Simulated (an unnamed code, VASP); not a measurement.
Two plane-wave programs on AlClF2

```
Al Cl F
1.0
    -1.84240    1.84240    5.45972
     1.84240   -1.84240    5.45972
     1.84240    1.84240   -5.45972
Al Cl F
1 1 2
Cartesian
  0.0000 0.0000 0.0000
  0.0000 0.0000 5.4597
  0.0000 0.0000 1.6411
  0.0000 0.0000 9.2783
```

Alike in both runs: functional PBE; k mesh 10 × 10 × 10; occupations gaussian, width 0.02 eV; no spin polarisation.

The unnamed code relaxed the structure, and its values are those at the end. VASP's run is a single point on that final structure, the one shown.

|  | VASP | unnamed code |
| --- | --- | --- |
| version | VASP 6.6.1 | unnamed code |
| potentials or method | VASP PAW PBE potentials, release 64 (Al, Cl, F) | scalar-relativistic, plane waves, PAW |
| plane-wave cutoff (eV) | 520 | 420 |
| valence electrons in the cell | 24 | 24 |

|  | VASP | unnamed code | unnamed code less VASP |
| --- | --- | --- | --- |
| gap on the k mesh at the Fermi level (eV) | 3.93 | 3.93 | +0.005 |
| least direct gap on the mesh (eV) | 4.47 | 4.49 | +0.017 |
| pressure (GPa) | 0.2 | 0.0 | -0.16 |
| rms of the force components (eV/Å) | 0.069 | 0.000 | -0.0688 |

The functional is the same, so the differences come from potentials, cutoffs and numerics.

How long it took:

|  | unnamed code | VASP |
| --- | --- | --- |
| wall time | 63 s | not given |
| run on | 1 thread | 1 core |
| processor | Arm Neoverse V2 | Intel Xeon 6975P-C (Granite Rapids) |
| launch command | `dft run input.yaml --threads 1 --pin off --max-ram 2560MiB --backend cpu --events-out ev --progress --plain --runs-dir out` | `mpirun -np 1 vasp_std > vasp.out` |

Each run was timed once on a shared host, so it is rough. The unnamed code's time covers its whole relaxation, of 9 steps. The unnamed code was a development build. These times show the scale of the cost.
